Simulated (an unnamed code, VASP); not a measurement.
## CaGe3N: VASP beside the unnamed code

```
CELL_PARAMETERS angstrom
4.99690 0.00000 -0.01492
0.00000 3.83828 0.00000
-0.85504 0.00000 5.24997
ATOMIC_POSITIONS crystal
Ca 0.59498 0.50000 0.50451
Ge 0.09586 0.00000 0.31025
Ge 0.14414 0.50000 0.92828
Ge 0.51545 0.00000 0.96310
N 0.72188 0.00000 0.29386
```

Change from the starting cell: species swapped into the K3ClO type (Pm, No. 6).

Alike in both runs: functional PBE; k mesh 8 × 10 × 8; occupations gaussian, width 0.1 eV; no spin polarisation.

The unnamed code relaxed the structure, and its values are those at the end. VASP's run is a single point on that final structure, the one shown.

```csv
,VASP,unnamed code
version,VASP 6.6.1,unnamed code
potentials or method,"VASP PAW PBE potentials, release 64 (Ca_sv, Ge_d, N)","scalar-relativistic, plane waves, PAW"
plane-wave cutoff (eV),520,420
valence electrons in the cell,57,57
```

```tsv
	VASP	unnamed code	unnamed code less VASP
gap on the k mesh at the Fermi level (eV)	none	none	-
pressure (GPa)	0.0	0.0	-0.02
rms of the force components (eV/Å)	0.019	0.001	-0.0174
```

A gap of «none» marks a metal or a gap that the smearing closes.

Time and hardware:

|  | VASP | unnamed code |
| --- | --- | --- |
| wall time | not given | 11 min |
| run on | 1 core | 1 thread |
| processor | Intel Xeon Platinum 8259CL (Skylake/Cascade Lake) | Intel Xeon at 2.7 GHz |
| launch command | `mpirun -np 1 vasp_std > vasp.out` | `dft run input.yaml --threads 1 --pin off --max-ram 2560MiB --backend cpu --events-out ev --progress --plain --runs-dir out` |

Each time is that of a single run on a shared host, so it is rough. The unnamed code's time covers its whole relaxation, of 10 steps. The unnamed code was a development build. These times show the scale of the cost.
